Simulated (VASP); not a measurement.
Set up this calculation in VASP 6.6.1, as the native input.

* Task: single point
* Functional: PBE
* Potentials or basis: VASP PAW PBE potentials, release 64 (Cs_sv, Sn_d, I)
* Cutoff: 500 eV
* k mesh: 3 × 3 × 3
* Occupations: gaussian, width 0.01 eV
* Spin: no spin polarisation
* Dipole correction: no
* Further INCAR settings: ALGO = Normal; EDIFF = 1e-06; NBANDS = 30

The structure of CsSnI3 lies in POSCAR:

```
CsSnI3
1.0
    6.2057000000      0.0000000000      0.0000000000
    0.0000000000      6.2057000000      0.0000000000
    0.0000000000      0.0000000000      6.2057000000
Cs Sn I
1 1 3
Direct
    0.0000000000      0.0000000000      0.0000000000
    0.5000000000      0.5000000000      0.5000000000
    0.0000000000      0.5000000000      0.5000000000
    0.5000000000      0.0000000000      0.5000000000
    0.5000000000      0.5000000000      0.0000000000
```

One way to write it, as run:

INCAR

```
SYSTEM = CsSnI3
PREC = Accurate
ENCUT = 500
EDIFF = 1E-6
ISMEAR = 0
SIGMA = 0.01
LREAL = .False.
LASPH = .True.
NELM = 120
ALGO = Normal
ISIF = 2
LWAVE = .False.
LCHARG = .False.
GGA = PE
NBANDS = 30
GGA_COMPAT = .False.
```

KPOINTS

```
regular mesh
0
Gamma
  3 3 3
  0 0 0
```

Potentials or basis: VASP PAW PBE potentials, release 64 (Cs_sv, Sn_d, I).

Command:

```console
$ cat potpaw_PBE.64/Cs_sv/POTCAR potpaw_PBE.64/Sn_d/POTCAR potpaw_PBE.64/I/POTCAR > POTCAR
$ mpirun -np 1 vasp_std > vasp.out
```

It gave:

- Pressure: 0.3 GPa
- Band gap on the k mesh: 3.08 eV

Caveat: spin-orbit coupling is left out, which moves the levels of the heavy elements; an odd mesh through Γ misses points on the zone boundary, where band edges can lie.

It took 67 s on 1 thread of Intel Xeon 8481C, with other jobs on the host, peak memory 0.32 GiB.
